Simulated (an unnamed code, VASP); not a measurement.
**BF: VASP beside the unnamed code**

```
CELL_PARAMETERS angstrom
0.00000 2.07674 2.07674
2.07674 0.00000 2.07674
2.07674 2.07674 0.00000
ATOMIC_POSITIONS crystal
F 0.00000 0.00000 0.00000
B 0.50000 0.50000 0.50000
```

Alike in both runs: task single point; functional PBE; k mesh 9 × 9 × 9; no spin polarisation.

|  | VASP | unnamed code |
| --- | --- | --- |
| version | VASP 6.6.1 | unnamed code |
| potentials or method | VASP PAW PBE potentials, release 64 (F, B), cutoff 600 eV | PAW plane waves |
| occupations | methfessel-paxton of order 1, width 0.0519 eV | cold, width 0.0519 eV |
| valence electrons in the cell | 10 | 10 |

```csv
,VASP,unnamed code,unnamed code less VASP
gap on the k mesh at the Fermi level (eV),0.62,0.62,-0.008
```

Run times:

|  | VASP | unnamed code |
| --- | --- | --- |
| wall time | not given | 0.82 s |
| run on | 1 core | 1 thread |
| processor | Intel Xeon Platinum 8488C (Sapphire Rapids) | AMD EPYC 7R43 (Zen 3) |
| launch command | `mpirun -np 1 vasp_std > vasp.out` | `dft run input.yaml --threads 1 --pin off --max-ram 2560MiB --backend cpu --events-out ev --progress --plain --runs-dir out` |

Each run was timed once on a host shared with other jobs, which can slow it. A run may also have computed things that aren't shown. The unnamed code was a development build.
